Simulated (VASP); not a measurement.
Here is a VASP 6.6.1 calculation.

INCAR

```
SYSTEM = Ba
PREC     = Accurate       ! precision mode
ENCUT    = 520            ! plane-wave cutoff, eV
EDIFF    = 1E-6           ! SCF threshold, eV
ISMEAR   = -1             ! smearing method
SIGMA    = 0.1            ! smearing width, eV
LREAL    = .FALSE.        ! projectors in reciprocal space
LASPH    = .TRUE.         ! aspherical terms in the spheres
NELM     = 100            ! most SCF steps
ALGO     = Normal         ! electronic algorithm
ISIF     = 2              ! what is computed and relaxed
LWAVE    = .FALSE.        ! write WAVECAR
LCHARG   = .FALSE.        ! write CHGCAR
GGA      = RE             ! functional
NBANDS   = 17             ! bands
```

KPOINTS

```
Automatic mesh
0
G
  9 9 5
  0 0 0
```

Contents of POSCAR:

```
Ba
1.0
    4.6858915296      0.0000000000      0.0000000000
   -2.3429457648      4.0581011040      0.0000000000
    0.0000000000      0.0000000000      7.6874622955
Ba
2
Direct
    0.3333333333      0.6666666667      0.2500000000
    0.6666666667      0.3333333333      0.7500000000
```

Potentials or basis: VASP PAW PBE potentials, release 64 (Ba_sv).

Command:

```bash
$ cat potpaw_PBE.64/Ba_sv/POTCAR > POTCAR
$ mpirun -np 1 vasp_std > vasp.out
```

(1) Predict the pressure.

(2) What does it give for the band gap on the k mesh?

## Answers

(1) -0.5 GPa.

(2) zero (bands 10 and 11 overlap by 0.21 eV).

Caveat: the PAW data sets were made with another functional, which shifts forces and pressure a little; spin-orbit coupling is left out, which moves the levels of the heavy elements.

A run of the revPBE single point behind this (2 atoms in its input) took 62 s on one MPI rank of Intel Xeon Platinum 8488C (Sapphire Rapids). The host was shared, so the time is rough.
